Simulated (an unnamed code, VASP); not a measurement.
**One calculation of AlP, two programs**

File INCAR:

```
SYSTEM = AlP
PREC = Accurate
ENCUT = 500
EDIFF = 1E-6
ISMEAR = 0
SIGMA = 0.01
LREAL = .FALSE.
LASPH = .TRUE.
NELM = 120
ALGO = Normal
ISIF = 2
LWAVE = .FALSE.
LCHARG = .FALSE.
GGA = PE
NBANDS = 11
GGA_COMPAT = .FALSE.
```

The input KPOINTS:

```
regular mesh
0
G
  6 6 6
  0 0 0
```

File POSCAR:

```
AlP
1.0
    0.0000000000      2.7255000000      2.7255000000
    2.7255000000      0.0000000000      2.7255000000
    2.7255000000      2.7255000000      0.0000000000
Al P
1 1
Direct
   -0.0045863144      0.0045863144      0.0045863144
    0.2500000000      0.2500000000      0.2500000000
```

Input for the unnamed code:

```yaml
crystal:
  lattice:
    - [0.0, 2.7255, 2.7255]
    - [2.7255, 0.0, 2.7255]
    - [2.7255, 2.7255, 0.0]
  atoms:
    - { symbol: Al, position: [-0.004586314437717852, 0.004586314437717852, 0.004586314437717852] }
    - { symbol: P, position: [0.25, 0.25, 0.25] }
kpoints:
  mp_grid:
    grid: [6, 6, 6]
scf:
  convergence:
    dr2_threshold: 1.0e-09
  occupations:
    method: fixed
output:
  forces: true
```

Alike in both runs: task single point; functional PBE; k mesh 6 × 6 × 6; no spin polarisation.

|  | VASP | unnamed code |
| --- | --- | --- |
| version | VASP 6.6.1 | unnamed code |
| potentials or method | VASP PAW PBE potentials, release 64 (Al, P) | plane waves, PAW |
| plane-wave cutoff (eV) | 500 | 420 |
| occupations | gaussian, width 0.01 eV | fixed |
| valence electrons in the cell | 8 | 8 |

```csv
,VASP,unnamed code,unnamed code less VASP
rms of the force components (eV/Å),0.150,0.150,+0.0006
```

Atom by atom the forces differ by 0.001 eV/Å (rms over components).
